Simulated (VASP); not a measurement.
# GaP (lda): single point with LDA

GaP (lda):

```
CELL_PARAMETERS angstrom
0.04115 2.72899 2.72899
2.72899 0.04115 2.72899
2.72899 2.72899 0.04115
ATOMIC_POSITIONS crystal
Ga 0.00099 0.00099 0.00099
P 0.24901 0.24901 0.24901
```

This cell differs from its parent crystal: strained cell.

* Program: VASP 6.6.1
* Task: single point
* Functional: LDA
* Potentials or basis: VASP PAW LDA potentials, release 64 (Ga_d, P)
* Cutoff: 500 eV
* k mesh: 9 × 9 × 9
* Occupations: gaussian, width 0.02 eV
* Spin: no spin polarisation

- Pressure: -1.1 GPa
- Band gap on the k mesh: 1.32 eV, indirect (least direct gap 1.70 eV)

Stress tensor (GPa, compression positive):
```
-1.14 -1.07 -1.07
-1.07 -1.14 -1.07
-1.07 -1.07 -1.14
```

Levels at points of the mesh, in eV from the valence-band top:
```tsv
k point	band 6	band 7	band 8	band 9	band 10	band 11	band 12	band 13
(0.00, 0.00, 0.00)	-12.71	-0.18	0.00	0.00	1.70	3.58	3.82	3.82
```

It took 60 s on 1 thread of Intel Xeon 8259CL, with other jobs on the host, peak memory 0.17 GiB.

Caveat: the cell differs from its parent crystal (strained cell). A k mesh can miss the band edges.
